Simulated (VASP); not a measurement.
# NaCl (Fm-3m) in VASP: single point with r2SCAN

Aim: the single point of NaCl with r2SCAN.

Everything below comes from runs of VASP 6.6.1. Logs are shortened: lines on timing, memory, paths and dates and some standing lists are left out, and cuts for length are marked.

### 1 The cell of the first run

The structure is cubic, space group Fm-3m (No. 225). The conventional cell has a = 5.687 Å, b = 5.687 Å, c = 5.687 Å, α = 90.00°, β = 90.00°, γ = 90.00°. Within 3.7 Å of Na (site symmetry m-3m) lie 6 Cl at 2.84 Å. Within 3.7 Å of Cl (site symmetry m-3m) lie 6 Na at 2.84 Å.

### 2 Single point, r2SCAN

POSCAR

```
NaCl
1.0
    0.0000000000      2.8434500000      2.8434500000
    2.8434500000      0.0000000000      2.8434500000
    2.8434500000      2.8434500000      0.0000000000
Na Cl
1 1
Direct
    0.0000000000      0.0000000000      0.0000000000
    0.5000000000      0.5000000000      0.5000000000
```

INCAR.step1

```
PREC = Accurate ; ENCUT = 550
ISMEAR = 0 ; SIGMA = 0.1
LREAL = False ; LASPH = True
NELM = 120 ; NBANDS = 14
GGA = PE ; ALGO = Normal
EDIFF = 1E-5 ; LWAVE = True
LCHARG = False ; GGA_COMPAT = False
```

INCAR.step2

```
PREC = Accurate ; ENCUT = 550
EDIFF = 1E-6 ; ISMEAR = 0
SIGMA = 0.1 ; LREAL = False
LASPH = True ; NELM = 120
ALGO = Normal ; ISIF = 2
LWAVE = False ; LCHARG = False
METAGGA = R2SCAN ; LMIXTAU = True
NBANDS = 14 ; ISTART = 1
GGA_COMPAT = False
```

KPOINTS

```
Automatic mesh
0
Gamma
  6 6 6
```

Potentials or basis: VASP PAW PBE potentials, release 64 (Na_pv, Cl).

On the command line:

```
$ cat potpaw_PBE.64/Na_pv/POTCAR potpaw_PBE.64/Cl/POTCAR > POTCAR
$ cp INCAR.step1 INCAR
$ mpirun -np 1 vasp_std > vasp.out
$ cp INCAR.step2 INCAR
$ mpirun -np 1 vasp_std > vasp.out
```

OUTCAR:

```text
PREC = Accurate
   ENCUT = 550
   EDIFF = 1E-6
   ISMEAR = 0
   LREAL = False
   LASPH = True
   NELM = 120
   ISIF = 2
   METAGGA = R2SCAN
   ISTART = 1

 ion  position               nearest neighbor table
   1  0.000  0.000  0.000-
   2  0.500  0.500  0.500-

  LATTYP: Found a face centered cubic cell.
 ALAT       =     5.6869000000

  Lattice vectors:

 A1 = (   0.0000000000,   2.8434500000,   2.8434500000)
 A2 = (   2.8434500000,   0.0000000000,   2.8434500000)
 A3 = (   2.8434500000,   2.8434500000,   0.0000000000)

Analysis of symmetry for initial positions (statically):
=====================================================================
 Subroutine PRICEL returns:
 Original cell was already a primitive cell.

 Routine SETGRP: Setting up the symmetry group for a
 face centered cubic supercell.

 Subroutine GETGRP returns: Found 48 space group operations
 (whereof 48 operations were pure point group operations)
 out of a pool of 48 trial point group operations.

The static configuration has the point symmetry O_h .

Analysis of symmetry for dynamics (positions and initial velocities):
=====================================================================
 Subroutine PRICEL returns:
 Original cell was already a primitive cell.

 Routine SETGRP: Setting up the symmetry group for a
 face centered cubic supercell.

 Subroutine GETGRP returns: Found 48 space group operations
 (whereof 48 operations were pure point group operations)
 out of a pool of 48 trial point group operations.

The dynamic configuration has the point symmetry O_h .

 Subroutine INISYM returns: Found 48 space group operations
 (whereof 48 operations are pure point group operations),
 and found     1 'primitive' translations

----------------------------------------------------------------------------------------

                                     Primitive cell

  volume of cell :      45.9798

  direct lattice vectors                    reciprocal lattice vectors
     0.000000000  2.843450000  2.843450000    -0.175842726  0.175842726  0.175842726
     2.843450000  0.000000000  2.843450000     0.175842726 -0.175842726  0.175842726
     2.843450000  2.843450000  0.000000000     0.175842726  0.175842726 -0.175842726

  length of vectors
     4.021245554  4.021245554  4.021245554     0.304568536  0.304568536  0.304568536

  position of ions in fractional coordinates (direct lattice)
     0.000000000  0.000000000  0.000000000
     0.500000000  0.500000000  0.500000000

  ion indices of the primitive-cell ions
   primitive index   ion index
                 1           1
                 2           2

----------------------------------------------------------------------------------------

 KPOINTS: Automatic mesh

Automatic generation of k-mesh.
 Grid dimensions read from file:
 generate k-points for:    6    6    6

 Generating k-lattice:

  Cartesian coordinates                     Fractional coordinates (reciprocal lattice)
    -0.029307121  0.029307121  0.029307121     0.166666667  0.000000000  0.000000000
     0.029307121 -0.029307121  0.029307121     0.000000000  0.166666667  0.000000000
     0.029307121  0.029307121 -0.029307121     0.000000000  0.000000000  0.166666667

  Length of vectors
     0.050761423  0.050761423  0.050761423

  Shift w.r.t. Gamma in fractional coordinates (k-lattice)
     0.000000000  0.000000000  0.000000000

 Subroutine IBZKPT returns following result:
 ===========================================

 Found     16 irreducible k-points:

 Following reciprocal coordinates:
            Coordinates               Weight
  0.000000  0.000000  0.000000      1.000000
  0.166667  0.000000  0.000000      8.000000
  0.333333  0.000000  0.000000      8.000000
  0.500000  0.000000  0.000000      4.000000
  0.166667  0.166667  0.000000      6.000000
  0.333333  0.166667  0.000000     24.000000
[... 8 lines left out ...]
 -0.333333  0.333333  0.166667     24.000000
 -0.333333  0.500000  0.166667     12.000000
   k-points           NKPTS =     16   k-points in BZ     NKDIM =     16   number of bands    NBANDS=     14
   number of dos      NEDOS =    301   number of ions     NIONS =      2
   total plane-waves  NPLWV =  32768
   dimension x,y,z NGX =    32 NGY =   32 NGZ =   32
   dimension x,y,z NGXF=    64 NGYF=   64 NGZF=   64
   ions per type =               1   1
   NGX,Y,Z   is equivalent  to a cutoff of  13.23, 13.23, 13.23 a.u.
   NGXF,Y,Z  is equivalent  to a cutoff of  26.46, 26.46, 26.46 a.u.
 SYSTEM =  unknown system
   PREC   = accura    normal or accurate (medium, high low for compatibility)
   ISTART =      1    job   : 0-new  1-cont  2-samecut
   ICHARG =      0    charge: 1-file 2-atom 10-const
   ISPIN  =      1    spin polarized calculation?
   LNONCOLLINEAR =      F non collinear calculations
   LSORBIT =      F    spin-orbit coupling
   LASPH  =      T    aspherical Exc in radial PAW
   ENCUT  =  550.0 eV  40.42 Ry    6.36 a.u.   7.69  7.69  7.69*2*pi/ulx,y,z
   NELM   =    120;   NELMIN=  2; NELMDL=  0     # of ELM steps
   EDIFF  = 0.1E-05   stopping-criterion for ELM
   LREAL  =      F    real-space projection
   EDIFFG = 0.1E-04   stopping-criterion for IOM
   NSW    =      0    number of steps for IOM
   IBRION =     -1    ionic relax: 0-MD 1-quasi-New 2-CG
   NFREE  =      0    steps in history (QN), initial steepest desc. (CG)
   ISIF   =      2    stress and relaxation
   ISYM   =      2    0-nonsym 1-usesym 2-fastsym
   POTIM  = 0.5000    time-step for ionic-motion
   TEBEG  =    0.0;   TEEND  =   0.0 temperature during run
   PSTRESS=    0.0 pullay stress
   NELECT =      14.0000    total number of electrons
   NUPDOWN=      -1.0000    fix difference up-down
   EMIN   =  10.00;   EMAX   =-10.00  energy-range for DOS
   EFERMI =   0.00;   METHOD = LEGACY
   ISMEAR =     0;   SIGMA  =   0.10  broadening in eV -4-tet -1-fermi 0-gaus
   EFERMI_NEDOS =   21; number of points for ismear=-14 and -15
   IALGO  =     38    algorithm
   IMIX   =      4    mixing-type and parameters
     AMIX     =   0.40;   BMIX     =  1.00
     AMIX_MAG =   1.60;   BMIX_MAG =  1.00
  volume/ion in A,a.u.               =      22.99       155.14
  Fermi-wavevector in a.u.,A,eV,Ry     =   1.101358  2.081265 16.503729  1.212990
  Thomas-Fermi vector in A             =   2.237784
   LORBIT       =      0    0 simple, 1 ext, 2 COOP (PROOUT), +10 PAW based schemes
   METAGGA = R2SCAN    functional components
   LHFCALC =     F    Hartree Fock is set to
   AEXX    =    0.0000 exact exchange contribution
   IVDW    =     0    specifies the selected vdW correction
   LEPSILON=     F    determine dielectric tensor
   LRPA    =     F    only Hartree local field effects (RPA)
 non-spin polarized calculation
 Gauss-broadening in eV      SIGMA  =   0.10
  energy-cutoff  :      550.00
  volume of cell :       45.98
 maximum number of plane-waves:      1363
   NGX = 15   NGY = 15   NGZ = 15

 number of electron      13.9999998 magnetization

 Free energy of the ion-electron system (eV)
  ---------------------------------------------------
  ext. energy  EPLUGINS =         0.00000000
  ---------------------------------------------------
  free energy    TOTEN  =       -13.78158617 eV

  energy without entropy =      -13.78158617  energy(sigma->0) =      -13.78158617

 E-fermi :  -0.8611     XC(G=0):  -8.5285

 val. band max:       -1.3043058074   @ k =   0.0000   0.0000   0.0000
 cond. band min:       4.5158821641   @ k =   0.0000   0.0000   0.0000
 fundamental gap:      5.8201879714
 Fermi energy:        -0.8611488538

 k-point     1 :       0.0000    0.0000    0.0000
  band No.  band energies     occupation
      1     -22.8713      2.00000
      2     -22.8713      2.00000
      3     -22.8713      2.00000
      4     -14.4707      2.00000
      5      -1.3043      2.00000
      6      -1.3043      2.00000
      7      -1.3043      2.00000
      8       4.5159      0.00000
      9      10.4310      0.00000
     10      10.4310      0.00000
     11      10.4310      0.00000
     12      12.6496      0.00000
     13      12.6496      0.00000
     14      14.1844      0.00000

 k-point     2 :       0.1667    0.0000    0.0000
  band No.  band energies     occupation
      1     -22.8776      2.00000
      2     -22.8717      2.00000
      3     -22.8717      2.00000
      4     -14.3947      2.00000
      5      -1.8675      2.00000
      6      -1.3733      2.00000
      7      -1.3733      2.00000
      8       5.3056      0.00000
      9       9.6377      0.00000
     10      10.7359      0.00000
     11      10.7359      0.00000
     12      12.3652      0.00000
     13      12.3652      0.00000
     14      15.4557      0.00000

 k-point     3 :       0.3333    0.0000    0.0000
  band No.  band energies     occupation
      1     -22.8901      2.00000
      2     -22.8725      2.00000
      3     -22.8725      2.00000
      4     -14.2366      2.00000
      5      -2.7662      2.00000
      6      -1.5052      2.00000
      7      -1.5052      2.00000
      8       6.3981      0.00000
      9       9.4630      0.00000
     10      10.6194      0.00000
     11      10.6194      0.00000
     12      13.4496      0.00000
     13      13.4496      0.00000
     14      14.8077      0.00000
[... 188 lines left out ...]
 k-point    15 :      -0.3333    0.3333    0.1667
  band No.  band energies     occupation
      1     -22.8882      2.00000
      2     -22.8805      2.00000
      3     -22.8764      2.00000
      4     -14.1073      2.00000
      5      -2.7195      2.00000
      6      -2.2583      2.00000
      7      -1.8217      2.00000
      8       8.2292      0.00000
      9       8.6828      0.00000
     10       9.2944      0.00000
     11      11.3408      0.00000
     12      13.6426      0.00000
     13      15.1607      0.00000
     14      16.0751      0.00000

 k-point    16 :      -0.3333    0.5000    0.1667
  band No.  band energies     occupation
      1     -22.8856      2.00000
      2     -22.8806      2.00000
      3     -22.8795      2.00000
      4     -14.0951      2.00000
      5      -2.6995      2.00000
      6      -2.1891      2.00000
      7      -1.9915      2.00000
      8       7.9164      0.00000
      9       8.1634      0.00000
     10       9.8470      0.00000
     11      11.5581      0.00000
     12      14.7681      0.00000
     13      15.6157      0.00000
     14      15.8294      0.00000

------------------------ aborting loop because EDIFF is reached ----------------------------------------

  FORCE on cell =-STRESS in cart. coord.  units (eV):
  Direction    XX          YY          ZZ          XY          YZ          ZX
  --------------------------------------------------------------------------------------
  -------------------------------------------------------------------------------------
  Total       -0.3556771     -0.3556771     -0.3556771      0.0000000      0.0000000      0.0000000
  in kB      -12.3936622    -12.3936622    -12.3936622      0.0000000      0.0000000      0.0000000
  external PRESSURE =     -12.3936622 kB  Pullay stress =       0.0000000 kB

 VOLUME and BASIS-vectors are now :
 -----------------------------------------------------------------------------
  energy-cutoff  :      550.00
  volume of cell :       45.98
      direct lattice vectors                 reciprocal lattice vectors
     0.000000000  2.843450000  2.843450000    -0.175842726  0.175842726  0.175842726
     2.843450000  0.000000000  2.843450000     0.175842726 -0.175842726  0.175842726
     2.843450000  2.843450000  0.000000000     0.175842726  0.175842726 -0.175842726

 POSITION                                       TOTAL-FORCE (eV/Angst)
 -----------------------------------------------------------------------------------
      0.00000      0.00000      0.00000         0.000000      0.000000      0.000000
      2.84345      2.84345      2.84345        -0.000000     -0.000000     -0.000000
 -----------------------------------------------------------------------------------
    total drift:                                0.000000     -0.000000     -0.000000

  FREE ENERGIE OF THE ION-ELECTRON SYSTEM (eV)
  ---------------------------------------------------
  free  energy   TOTEN  =       -13.7815861658 eV

  energy  without entropy=      -13.7815861658  energy(sigma->0) =      -13.78158617
```

It took 38 s on 1 thread of Intel Xeon (Emerald Rapids), shared host; peak memory 0.18 GiB.

Results:

```yaml
Free_energy: -13.7816 eV
Pressure: -1.2 GPa
Band_gap_on_the_k_mesh: 5.82 eV
```

Levels at points of the mesh, in eV from the valence-band top:
```csv
k point,band 4,band 5,band 6,band 7,band 8,band 9,band 10,band 11
"(0.00, 0.00, 0.00)",-13.17,0.00,0.00,0.00,5.82,11.74,11.74,11.74
"(0.50, 0.00, 0.00)",-12.85,-1.85,-0.26,-0.26,7.90,11.41,11.71,11.71
"(0.50, 0.50, 0.00)",-12.80,-1.62,-0.58,-0.58,8.37,8.63,12.02,15.68
```

Caveat: the PAW data sets were made with another functional, which shifts forces and pressure a little. r2SCAN opens gaps a little over a GGA but as a rule still falls short of measured ones.
